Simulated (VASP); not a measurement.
# Ag (I4_1/amd) in VASP: a series of runs

Ag is run at these levels: PBE; tasks: single point, relaxation of cell and atoms.

Everything below comes from runs of VASP 6.6.1. Logs are shortened: lines on timing, memory, paths and dates and some standing lists are left out, and cuts for length are marked.

## 1. The cell of the first run

The structure is tetragonal, space group I4_1/amd (No. 141). The conventional cell has a = 5.371 Å, b = 5.371 Å, c = 2.748 Å, α = 90.00°, β = 90.00°, γ = 90.00°. Ag (site symmetry -4m2) has 10 Ag at 2.75 to 3.39 Å within 3.6 Å.

## 2. Single point, PBE (atoms taken out, then relaxed in part)

File INCAR:

```
SYSTEM = Ag
PREC     = Accurate       ! precision mode
ENCUT    = 520            ! plane-wave cutoff, eV
EDIFF    = 1E-7           ! SCF threshold, eV
ISMEAR   = 0              ! smearing method
SIGMA    = 0.1            ! smearing width, eV
LREAL    = .FALSE.        ! projectors in reciprocal space
LASPH    = .TRUE.         ! aspherical terms in the spheres
NELM     = 80             ! most SCF steps
ALGO     = Normal         ! electronic algorithm
ISIF     = 2              ! what is computed and relaxed
LWAVE    = .FALSE.        ! write WAVECAR
LCHARG   = .FALSE.        ! write CHGCAR
GGA      = PE             ! functional
NBANDS   = 18             ! bands
```

File KPOINTS:

```
Automatic mesh
0
G
  6 6 6
  0 0 0
```

File POSCAR:

```
Ag
1.0
   -2.6856827570      2.6856827570      1.3738925225
    2.6856827570     -2.6856827570      1.3738925225
    2.6856827570      2.6856827570     -1.3738925225
Ag
2
Direct
    0.7500000000      0.2500000000      0.5000000000
    0.0000000000      0.0000000000      0.0000000000
```

Potentials or basis: VASP PAW PBE potentials, release 64 (Ag).

Run with:

```sh
cat potpaw_PBE.64/Ag/POTCAR > POTCAR
mpirun -np 1 vasp_std > vasp.out
```

OUTCAR:

```text
SYSTEM = Ag
   PREC = Accurate
   ENCUT = 520
   EDIFF = 1E-7
   ISMEAR = 0
   LREAL = .FALSE.
   LASPH = .TRUE.
   NELM = 80
   ISIF = 2
   GGA = PE

 ion  position               nearest neighbor table
   1  0.750  0.250  0.500-   2 2.77   2 2.77   2 2.77   2 2.77   2 3.39   2 3.39   2 3.39   2 3.39

   2  0.000  0.000  0.000-   1 2.77   1 2.77   1 2.77   1 2.77   1 3.39   1 3.39   1 3.39   1 3.39

  LATTYP: Found a body centered tetragonal cell.
 ALAT       =     5.3713655140
 C/A-ratio  =     0.5115617319

  Lattice vectors:

 A1 = (  -2.6856827570,   2.6856827570,   1.3738925225)
 A2 = (   2.6856827570,  -2.6856827570,   1.3738925225)
 A3 = (   2.6856827570,   2.6856827570,  -1.3738925225)

Analysis of symmetry for initial positions (statically):
=====================================================================
 Subroutine PRICEL returns:
 Original cell was already a primitive cell.

 Routine SETGRP: Setting up the symmetry group for a
 body centered tetragonal supercell.

 Subroutine GETGRP returns: Found 16 space group operations
 (whereof  8 operations were pure point group operations)
 out of a pool of 16 trial point group operations.

The static configuration has the point symmetry D_2d.
 The point group associated with its full space group is D_4h.

Analysis of symmetry for dynamics (positions and initial velocities):
=====================================================================
 Subroutine PRICEL returns:
 Original cell was already a primitive cell.

 Routine SETGRP: Setting up the symmetry group for a
 body centered tetragonal supercell.

 Subroutine GETGRP returns: Found 16 space group operations
 (whereof  8 operations were pure point group operations)
 out of a pool of 16 trial point group operations.

The dynamic configuration has the point symmetry D_2d.
 The point group associated with its full space group is D_4h.

 Subroutine INISYM returns: Found 16 space group operations
 (whereof  8 operations are pure point group operations),
 and found     1 'primitive' translations

----------------------------------------------------------------------------------------

                                     Primitive cell

  volume of cell :      39.6390

  direct lattice vectors                    reciprocal lattice vectors
    -2.685682757  2.685682757  1.373892523     0.000000000  0.186172398  0.363929486
     2.685682757 -2.685682757  1.373892523     0.186172398  0.000000000  0.363929486
[... 78 lines left out ...]
   ICHARG =      2    charge: 1-file 2-atom 10-const
   ISPIN  =      1    spin polarized calculation?
   LNONCOLLINEAR =      F non collinear calculations
   LSORBIT =      F    spin-orbit coupling
   LASPH  =      T    aspherical Exc in radial PAW
   ENCUT  =  520.0 eV  38.22 Ry    6.18 a.u.   7.51  7.51  7.51*2*pi/ulx,y,z
   NELM   =     80;   NELMIN=  2; NELMDL= -5     # of ELM steps
   EDIFF  = 0.1E-06   stopping-criterion for ELM
   LREAL  =      F    real-space projection
   EDIFFG = 0.1E-05   stopping-criterion for IOM
   NSW    =      0    number of steps for IOM
   IBRION =     -1    ionic relax: 0-MD 1-quasi-New 2-CG
   NFREE  =      0    steps in history (QN), initial steepest desc. (CG)
   ISIF   =      2    stress and relaxation
   ISYM   =      2    0-nonsym 1-usesym 2-fastsym
   POTIM  = 0.5000    time-step for ionic-motion
   TEBEG  =    0.0;   TEEND  =   0.0 temperature during run
   PSTRESS=    0.0 pullay stress
   NELECT =      22.0000    total number of electrons
   NUPDOWN=      -1.0000    fix difference up-down
   EMIN   =  10.00;   EMAX   =-10.00  energy-range for DOS
   EFERMI =   0.00;   METHOD = LEGACY
   ISMEAR =     0;   SIGMA  =   0.10  broadening in eV -4-tet -1-fermi 0-gaus
   EFERMI_NEDOS =   21; number of points for ismear=-14 and -15
   IALGO  =     38    algorithm
   IMIX   =      4    mixing-type and parameters
     AMIX     =   0.40;   BMIX     =  1.00
     AMIX_MAG =   1.60;   BMIX_MAG =  1.00
  volume/ion in A,a.u.               =      19.82       133.75
  Fermi-wavevector in a.u.,A,eV,Ry     =   1.345370  2.542380 24.626815  1.810020
  Thomas-Fermi vector in A             =   2.473288
   LORBIT       =      0    0 simple, 1 ext, 2 COOP (PROOUT), +10 PAW based schemes
   GGA     = PE    functional components
   LHFCALC =     F    Hartree Fock is set to
   AEXX    =    0.0000 exact exchange contribution
   IVDW    =     0    specifies the selected vdW correction
   LEPSILON=     F    determine dielectric tensor
   LRPA    =     F    only Hartree local field effects (RPA)
 non-spin polarized calculation
 Gauss-broadening in eV      SIGMA  =   0.10
  energy-cutoff  :      520.00
  volume of cell :       39.64
 maximum number of plane-waves:      1080
 NGX is ok and might be reduce to    30
   NGX = 15   NGY = 15   NGZ = 15

 number of electron      21.9999992 magnetization

 Free energy of the ion-electron system (eV)
  ---------------------------------------------------
  ext. energy  EPLUGINS =         0.00000000
  ---------------------------------------------------
  free energy    TOTEN  =        -4.94273687 eV

  energy without entropy =       -4.93512002  energy(sigma->0) =       -4.93892844

 E-fermi :   6.4929     XC(G=0): -11.2747

 val. band max:        6.4820125933   @ k =   0.3333   0.3333   0.0000
 cond. band min:       6.4935451234   @ k =  -0.3333   0.5000   0.1667
 fundamental gap:      0.0115325301
 Fermi energy:         6.4928965596

 k-point     1 :       0.0000    0.0000    0.0000
  band No.  band energies     occupation
      1      -0.2065      2.00000
      2       0.8124      2.00000
      3       0.9591      2.00000
      4       1.0599      2.00000
      5       1.2478      2.00000
      6       3.1263      2.00000
[... 481 lines left out ...]
      5       2.0732      2.00000
      6       2.2352      2.00000
[... 10 lines left out ...]
     17      17.5364      0.00000
     18      19.9154      0.00000

 [... further k-points ...]
[... 5 lines left out ...]
  --------------------------------------------------------------------------------------
  -------------------------------------------------------------------------------------
  Total       -0.0122794     -0.0122794     -0.0263663      0.0000000     -0.0000000      0.0000000
  in kB       -0.4963248     -0.4963248     -1.0657048      0.0000000     -0.0000000      0.0000000
  external PRESSURE =      -0.6861182 kB  Pullay stress =       0.0000000 kB

 VOLUME and BASIS-vectors are now :
 -----------------------------------------------------------------------------
  energy-cutoff  :      520.00
  volume of cell :       39.64
      direct lattice vectors                 reciprocal lattice vectors
    -2.685682757  2.685682757  1.373892523     0.000000000  0.186172398  0.363929486
     2.685682757 -2.685682757  1.373892523     0.186172398  0.000000000  0.363929486
     2.685682757  2.685682757 -1.373892523     0.186172398  0.186172398  0.000000000

 POSITION                                       TOTAL-FORCE (eV/Angst)
 -----------------------------------------------------------------------------------
      0.00000      2.68568      0.68695         0.000000     -0.000000     -0.000000
      0.00000      0.00000      0.00000        -0.000000      0.000000      0.000000
 -----------------------------------------------------------------------------------
    total drift:                                0.000000     -0.000000      0.000000

  FREE ENERGIE OF THE ION-ELECTRON SYSTEM (eV)
  ---------------------------------------------------
  free  energy   TOTEN  =        -4.9427368699 eV

  energy  without entropy=       -4.9351200194  energy(sigma->0) =       -4.93892844
```

It took 21 s on 1 thread of Intel Xeon 8259CL, shared host; peak memory 0.17 GiB.

What came out:

```
Free energy            : -4.9427 eV
Pressure               : -0.1 GPa
Band gap on the k mesh : zero (bands 11 and 12 overlap by 5.23 eV)
```

Caveat: the k points lie up to 0.43 Å⁻¹ apart, too coarse for converged energies and pressures of a metal; the cell differs from its parent crystal (atoms taken out, then relaxed in part).

## 3. Relaxation of cell and atoms, PBE (atoms taken out)

File INCAR:

```
PREC     = Accurate       # precision mode
ENCUT    = 600            # plane-wave cutoff, eV
EDIFF    = 1E-7           # SCF threshold, eV
ISMEAR   = 0              # smearing method
SIGMA    = 0.1            # smearing width, eV
LREAL    = F              # projectors in reciprocal space
LASPH    = T              # aspherical terms in the spheres
NELM     = 60             # most SCF steps
ALGO     = Fast           # electronic algorithm
ISIF     = 3              # what is computed and relaxed
LWAVE    = F              # write WAVECAR
LCHARG   = F              # write CHGCAR
GGA      = PE             # functional
IBRION   = 2              # ionic algorithm
NSW      = 90             # ionic steps
EDIFFG   = -0.0325        # ionic threshold
```

File KPOINTS:

```
regular mesh
0
Gamma
  6 6 6
```

File POSCAR:

```
Ag
1.0
   -2.3537709344      2.3537709344      3.0571002418
    2.3537709344     -2.3537709344      3.0571002418
    2.3537709344      2.3537709344     -3.0571002418
Ag
2
Direct
    0.7500000000      0.2500000000      0.5000000000
    0.0000000000      0.0000000000      0.0000000000
```

Potentials or basis: VASP PAW PBE potentials, release 64 (Ag).

Run with:

```sh
cat potpaw_PBE.64/Ag/POTCAR > POTCAR
mpirun -np 1 vasp_std > vasp.out
```

OUTCAR:

```text
PREC = Accurate
   ENCUT = 600
   EDIFF = 1E-7
   ISMEAR = 0
   LREAL = F
   LASPH = T
   NELM = 60
   ISIF = 3
   GGA = PE
   IBRION = 2
   NSW = 90
   EDIFFG = -0.0325

 ion  position               nearest neighbor table
   1  0.750  0.250  0.500-   2 2.81   2 2.81   2 2.81   2 2.81
   2  0.000  0.000  0.000-   1 2.81   1 2.81   1 2.81   1 2.81

  LATTYP: Found a body centered tetragonal cell.
 ALAT       =     4.7075418688
 C/A-ratio  =     1.2988095813

  Lattice vectors:

 A1 = (  -2.3537709344,   2.3537709344,   3.0571002418)
 A2 = (   2.3537709344,  -2.3537709344,   3.0571002418)
 A3 = (   2.3537709344,   2.3537709344,  -3.0571002418)

Analysis of symmetry for initial positions (statically):
=====================================================================
 Subroutine PRICEL returns:
[... 1590 lines left out ...]
      5       0.2457      2.00000
      6       0.4454      2.00000
      7       0.5273      2.00000
      8       0.8600      2.00000
      9       1.2402      2.00000
     10       1.3286      2.00000
     11       2.8074      2.00000
     12       6.9545      0.00000
     13       8.8625      0.00000
     14       9.0252      0.00000
     15      10.8807      0.00000

 [... further k-points ...]

[... ionic steps 4 to 18 ...]

--------------------------------------- Ionic step       19  -------------------------------------------

 number of electron      22.0000005 magnetization

------------------------ aborting loop because EDIFF is reached ----------------------------------------
[... 67 lines left out ...]
--------------------------------------- Ionic step       21  -------------------------------------------

 number of electron      22.0000004 magnetization

 Free energy of the ion-electron system (eV)
  ---------------------------------------------------
  ext. energy  EPLUGINS =         0.00000000
  ---------------------------------------------------
  free energy    TOTEN  =        -4.94063187 eV

  energy without entropy =       -4.93301171  energy(sigma->0) =       -4.93682179

 E-fermi :   6.5022     XC(G=0): -11.2791

 val. band max:        6.4905742719   @ k =   0.3333   0.3333   0.0000
 cond. band min:       6.5030925293   @ k =  -0.3333   0.5000   0.1667
 fundamental gap:      0.0125182574
 Fermi energy:         6.5022041469
[... 461 lines left out ...]
  FREE ENERGIE OF THE ION-ELECTRON SYSTEM (eV)
  ---------------------------------------------------
  free  energy   TOTEN  =        -4.9406318748 eV

  energy  without entropy=       -4.9330117098  energy(sigma->0) =       -4.93682179

 reached required accuracy - stopping structural energy minimisation
```

It took 14 min on 1 thread of Intel Xeon 8259CL, shared host; peak memory 0.24 GiB.

Results:

* Free energy: -4.9406 eV
* Relaxed volume: 19.80 Å³/atom
* Relaxed cell: a = 4.038 Å, b = 4.038 Å, c = 4.038 Å, α = 96.65°, β = 96.65°, γ = 140.22°
* Space group after relaxing (to 0.1 Å): I4_1/amd (No. 141)
* Pressure after relaxing: 0.0 GPa
* Band gap on the k mesh: zero (bands 11 and 12 overlap by 5.23 eV)

Final structure:
```
Ag
1.0
    -2.68476    2.68476    1.37379
     2.68476   -2.68476    1.37379
     2.68476    2.68476   -1.37379
Ag
2
Direct
  0.75000 0.25000 0.50000
  0.00000 0.00000 0.00000
```

Levels at points of the mesh, in eV from the Fermi level:
| k point | band 8 | band 9 | band 10 | band 11 | band 12 | band 13 | band 14 | band 15 |
| --- | --- | --- | --- | --- | --- | --- | --- | --- |
| (0.00, 0.00, 0.00) | -3.34 | -3.34 | -2.88 | -2.34 | 4.00 | 4.00 | 7.93 | 9.85 |
| (0.50, 0.00, 0.00) | -3.17 | -2.95 | -2.65 | 0.73 | 2.79 | 5.36 | 6.25 | 8.42 |
| (0.50, 0.50, 0.00) | -3.38 | -3.11 | -3.11 | -2.59 | -2.59 | 8.58 | 8.58 | 10.14 |
| (0.50, 0.50, 0.50) | -3.31 | -3.28 | -3.28 | -0.61 | -0.61 | 1.73 | 1.73 | 15.87 |

Caveat: the cell differs from its parent crystal (atoms taken out); the volume moved by over 15 % at a fixed basis, so the end points are rough.
